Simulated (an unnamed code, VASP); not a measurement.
**AlAs: VASP beside the unnamed code**

POSCAR

```
AlAs
1.0
    0.0000000000      2.8304000000      2.8304000000
    2.8304000000      0.0000000000      2.8304000000
    2.8304000000      2.8304000000      0.0000000000
As Al
1 1
Direct
    0.7500000000      0.7500000000      0.7500000000
    0.0000000000      0.0000000000      0.0000000000
```

INCAR.step1

```
SYSTEM = AlAs
PREC     = Accurate       ! precision mode
ENCUT    = 400            ! plane-wave cutoff, eV
EDIFF    = 1E-5           ! SCF threshold, eV
ISMEAR   = -1             ! smearing method
SIGMA    = 0.05           ! smearing width, eV
LREAL    = .FALSE.        ! projectors in reciprocal space
LASPH    = .TRUE.         ! aspherical terms in the spheres
NELM     = 120            ! most SCF steps
ALGO     = Normal         ! electronic algorithm
ISIF     = 2              ! what is computed and relaxed
LWAVE    = .TRUE.         ! write WAVECAR
LCHARG   = .FALSE.        ! write CHGCAR
NBANDS   = 11             ! bands
GGA      = PE             ! functional
GGA_COMPAT= .FALSE.
```

INCAR.step2

```
SYSTEM = AlAs
PREC     = Accurate       ! precision mode
ENCUT    = 400            ! plane-wave cutoff, eV
EDIFF    = 1E-6           ! SCF threshold, eV
ISMEAR   = -1             ! smearing method
SIGMA    = 0.05           ! smearing width, eV
LREAL    = .FALSE.        ! projectors in reciprocal space
LASPH    = .TRUE.         ! aspherical terms in the spheres
NELM     = 120            ! most SCF steps
ALGO     = Normal         ! electronic algorithm
ISIF     = 2              ! what is computed and relaxed
LWAVE    = .FALSE.        ! write WAVECAR
LCHARG   = .FALSE.        ! write CHGCAR
GGA      = PE             ! functional
LHFCALC  = .TRUE.         ! exact exchange
HFSCREEN = 0.2079         ! screening, 1/A
PRECFOCK = Normal       
NBANDS   = 11             ! bands
ISTART   = 1            
GGA_COMPAT= .FALSE.
```

The input KPOINTS:

```
regular mesh
0
G
  6 6 6
  0 0 0
```

Contents of input:

```
crystal:
  lattice:
    - [0.0, 2.8304, 2.8304]
    - [2.8304, 0.0, 2.8304]
    - [2.8304, 2.8304, 0.0]
  atoms:
    - { symbol: As, position: [0.75, 0.75, 0.75] }
    - { symbol: Al, position: [0.0, 0.0, 0.0] }
hamiltonian:
  xc: hse06
  pseudopotentials: { kind: paw }
kpoints:
  mp_grid: { grid: [6, 6, 6] }
  band_path:
    path:
      - [[0.0, 0.0, 0.0], [0.5, 0.0, 0.5], [0.5, 0.25, 0.75], [0.375, 0.375, 0.75], [0.0, 0.0, 0.0], [0.5, 0.5, 0.5], [0.625, 0.25, 0.625], [0.5, 0.25, 0.75], [0.5, 0.5, 0.5], [0.375, 0.375, 0.75]]
      - [[0.625, 0.25, 0.625], [0.5, 0.0, 0.5]]
    npoints: 4
scf:
  occupations: { method: fermi_dirac, width: 0.05 }
  n_extra_bands: 6
output:
  forces: true
  stress: true
  eigenvalues: true
  fatbands: false
```

Alike in both runs: functional HSE06; k mesh 6 × 6 × 6; occupations fermi-dirac, width 0.05 eV; no spin polarisation.

```csv
,VASP,unnamed code
version,VASP 6.6.1,unnamed code
potentials or method,"VASP PAW PBE potentials, release 64 (As, Al)",unnamed-code PAW
plane-wave cutoff (eV),400,420
valence electrons in the cell,8,18
task,single point,band structure
```

```tsv
	VASP	unnamed code	unnamed code less VASP
gap on the k mesh at the Fermi level (eV)	2.09	2.08	-0.010
least direct gap on the mesh (eV)	2.93	2.95	+0.022
pressure (GPa)	0.6	0.9	+0.26
```

With one functional, cell and mesh, what is left measures potentials, basis and numerics. VASP's potentials hold 8 valence electrons a cell and the unnamed code's 18, so a difference there can come from the potentials and not from the codes.

Run times:

|  | VASP | unnamed code |
| --- | --- | --- |
| wall time | not given | 59 s |
| run on | 1 core | 2 threads |
| processor | Intel Xeon Platinum 8488C (Sapphire Rapids) | AMD EPYC 7R13 (Zen 3) |
| GPUs | none | 1 NVIDIA H100 GPU |
| launch command | `mpirun -np 1 vasp_std > vasp.out` | not recorded |

Each time is that of a single run on a host shared with other jobs, which can slow it. A time includes anything else that the run computed. The unnamed code was a development build. These times show the scale of the cost.
